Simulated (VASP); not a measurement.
Wanted: the native input for a VASP 6.6.1 run.

* Task: single point
* Functional: PBE
* Potentials or basis: VASP PAW PBE potentials, release 64 (Ni)
* Cutoff: 520 eV
* k mesh: 21 × 21 × 21
* Occupations: fermi-dirac, width 0.05 eV
* Spin: no spin polarisation
* Dipole correction: no
* k mesh for the DOS: 32 × 32 × 32
* Occupations for the DOS: tetrahedron
* Further INCAR settings: ALGO = Normal; EDIFF = 1e-06; NBANDS = 11

Ni:

```
Ni
1.0
     0.00000    1.75609    1.75609
     1.75609    0.00000    1.75609
     1.75609    1.75609    0.00000
Ni
1
Direct
  0.00000 0.00000 0.00000
```

The input as run:

POSCAR

```
Ni
1.0
    0.0000000000      1.7560872397      1.7560872397
    1.7560872397      0.0000000000      1.7560872397
    1.7560872397      1.7560872397      0.0000000000
Ni
1
Direct
    0.0000000000      0.0000000000      0.0000000000
```

INCAR.step1

```
SYSTEM = Ni
  ALGO = Normal
  EDIFF = 1E-6
  ENCUT = 520
  GGA = PE
  ISIF = 2
  ISMEAR = -1
  LASPH = .TRUE.
  LCHARG = .TRUE.
  LMAXMIX = 4
  LREAL = .FALSE.
  LWAVE = .FALSE.
  NBANDS = 11
  NELM = 80
  PREC = Accurate
  SIGMA = 0.05
```

KPOINTS.step1

```
k-points
0
G
  21 21 21
  0 0 0
```

INCAR.step2

```
SYSTEM = Ni
  ALGO = Normal
  EDIFF = 1E-6
  ENCUT = 520
  GGA = PE
  ICHARG = 11
  ISIF = 2
  ISMEAR = -5
  LASPH = .TRUE.
  LCHARG = .FALSE.
  LMAXMIX = 4
  LORBIT = 10
  LREAL = .FALSE.
  LWAVE = .FALSE.
  NBANDS = 11
  NEDOS = 2001
  NELM = 80
  PREC = Accurate
  SIGMA = 0.05
```

KPOINTS.step2

```
k-points
0
G
  32 32 32
  0 0 0
```

Potentials or basis: VASP PAW PBE potentials, release 64 (Ni).

Launch:

```sh
$ cat potpaw_PBE.64/Ni/POTCAR > POTCAR
$ cp INCAR.step1 INCAR
$ cp KPOINTS.step1 KPOINTS
$ mpirun -np 1 vasp_std > vasp.out
$ cp INCAR.step2 INCAR
$ cp KPOINTS.step2 KPOINTS
$ mpirun -np 1 vasp_std > vasp.out
```

It gave:

| Item | Value |
| --- | --- |
| Valence electrons inside the program's atomic spheres | Ni 9.32 |

Caveat: the run has no spin polarisation.

Run time: 73 s on 1 thread of AMD EPYC 7R43 64-Core Processor (Zen 3) (shared host), peak memory 0.18 GiB.
